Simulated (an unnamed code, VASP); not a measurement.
AlAs: VASP beside the unnamed code

```
CELL_PARAMETERS angstrom
-0.02309 2.82047 2.82047
2.82047 -0.02309 2.82047
2.82047 2.82047 -0.02309
ATOMIC_POSITIONS crystal
Al 0.99935 0.99935 0.99935
As 0.25065 0.25065 0.25065
```

Change from the starting cell: strained cell.

Alike in both runs: task relaxation of the atoms; functional PBEsol; k mesh 9 × 9 × 9; occupations gaussian, width 0.02 eV; no spin polarisation.

```csv
,VASP,unnamed code
version,VASP 6.6.1,unnamed code
potentials or method,"VASP PAW PBE potentials, release 64 (Al, As), cutoff 450 eV","scalar-relativistic, plane waves, PAW"
valence electrons in the cell,8,18
```

|  | VASP | unnamed code | unnamed code less VASP |
| --- | --- | --- | --- |
| gap on the k mesh at the Fermi level, each at its own relaxed structure (eV) | 1.32 | 1.33 | +0.012 |

VASP's potentials were made for PBE, not for PBEsol. VASP's potentials hold 8 valence electrons a cell and the unnamed code's 18, so a difference there can come from the potentials and not from the codes. The unnamed code's warnings: stress scf threshold loose.

Noted on VASP's run: the relaxation stopped at its first step, so nothing moved.

Time and hardware:

- unnamed code: 3.5 s of wall time on 2 threads of an Intel Xeon at 2.3 GHz, started by `dft run input.yaml --threads 2 --pin off --max-ram 6144MiB --backend cpu --events-out ev --progress --plain --runs-dir out`.

Each run was timed once on a shared host, so it is rough. The unnamed code's time covers its whole relaxation, of 2 steps. The unnamed code was a development build. These times show the scale of the cost.
